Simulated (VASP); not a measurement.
A run of VASP 6.6.1 is set up as follows.

Contents of INCAR:

```
SYSTEM = Si
PREC = Accurate
ENCUT = 500
EDIFF = 1E-6
ISMEAR = 0
SIGMA = 0.02
LREAL = .False.
LASPH = .True.
NELM = 120
ALGO = Normal
ISIF = 2
LWAVE = .False.
LCHARG = .False.
GGA = PS
NBANDS = 11
GGA_COMPAT = .False.
```

KPOINTS

```
Automatic mesh
0
Gamma
  12 12 12
  0 0 0
```

POSCAR

```
Si
1.0
    0.0000000000      2.7167281742      2.7167281742
    2.7167281742      0.0000000000      2.7167281742
    2.7167281742      2.7167281742      0.0000000000
Si
2
Direct
    0.0000000000      0.0000000000      0.0000000000
    0.2500000000      0.2500000000      0.2500000000
```

Potentials or basis: VASP PAW PBE potentials, release 64 (Si).

The run is started by

```console
$ cat potpaw_PBE.64/Si/POTCAR > POTCAR
$ mpirun -np 1 vasp_std > vasp.out
```

Question: What does it give for the band gap on the k mesh?

Answer: 0.46 eV (least direct gap 2.52 eV).

Question: What does it give for the pressure?

Answer: 0.1 GPa.

Caveat: the PAW data sets were made with another functional, which shifts forces and pressure a little. A k mesh can miss the band edges.

Cost: the PBEsol single point behind this (2 atoms in its input) took 21 s of wall time on one MPI rank of AMD EPYC 7R43 (Zen 3). The host was shared with other jobs, which can slow a run.
